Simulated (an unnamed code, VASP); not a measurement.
## One calculation of MoS2, two programs

Contents of INCAR:

```
SYSTEM = MoS2
  PREC = Accurate
  ENCUT = 520
  EDIFF = 1E-7
  ISMEAR = -1
  SIGMA = 0.03
  LREAL = .False.
  LASPH = .True.
  NELM = 100
  ALGO = Normal
  ISIF = 2
  LWAVE = .False.
  LCHARG = .False.
  GGA = PE
  NBANDS = 20
```

File KPOINTS:

```
Automatic mesh
0
Gamma
  6 6 6
  0 0 0
```

POSCAR

```
MoS2
1.0
    1.5814998900      0.9130793900      6.1233282100
   -1.5814998900      0.9130793900      6.1233282100
    0.0000000000     -1.8261587800      6.1233282100
Mo S
1 2
Direct
    0.0000000000      0.0000000000      0.0000000000
    0.7484000000      0.7484000000      0.7484000000
    0.5849000000      0.5849000000      0.5849000000
```

File input.yaml:

```yaml
crystal:
  lattice:
    - [1.58149989, 0.91307939, 6.12332821]
    - [-1.58149989, 0.91307939, 6.12332821]
    - [0.0, -1.82615878, 6.12332821]
  atoms:
    - { symbol: Mo, position: [0.0, 0.0, 0.0] }
    - { symbol: S, position: [0.7484, 0.7484, 0.7484] }
    - { symbol: S, position: [0.5849, 0.5849, 0.5849] }
kpoints:
  mp_grid: { grid: [6, 6, 6] }
scf:
  occupations: { method: fermi_dirac, width: 0.03 }
hamiltonian:
  xc: pbe
  pseudopotentials: { kind: all_electron, lapw: { basis_error: 0.002 } }
output:
  forces: true
  stress: true
  eigenvalues: true
```

Alike in both runs: task single point; functional PBE; k mesh 6 × 6 × 6; occupations fermi-dirac, width 0.03 eV; no spin polarisation.

|  | VASP | unnamed code |
| --- | --- | --- |
| version | VASP 6.6.1 | unnamed code |
| potentials or method | VASP PAW PBE potentials, release 64 (Mo_sv, S), cutoff 520 eV | all-electron LAPW, scalar-relativistic |

```csv
,VASP,unnamed code,unnamed code less VASP
gap on the k mesh at the Fermi level (eV),0.66,0.65,-0.015
least direct gap on the mesh (eV),1.63,1.63,-0.004
pressure (GPa),9.1,9.3,+0.19
"traceless stress, the component that is largest in VASP (GPa)",4.67,4.72,+0.045
rms of the force components (eV/Å),0.603,0.613,+0.0093
```

Atom by atom the forces differ by 0.009 eV/Å (rms over components). The unnamed code ran all-electron here, and VASP with PAW potentials.

Cost of the runs:

|  | VASP | unnamed code |
| --- | --- | --- |
| wall time | not given | 13 s |
| run on | 1 core | 2 threads |
| processor | Intel Xeon Platinum 8488C (Sapphire Rapids) | Arm Neoverse V2 |
| launch command | `mpirun -np 1 vasp_std > vasp.out` | `dft run input.yaml --threads 2 --pin off --max-ram 6144MiB --backend cpu --events-out ev --progress --plain --runs-dir out` |

Each run was timed once on a shared host, so it is rough. A time includes anything else that the run computed. The unnamed code was a development build.
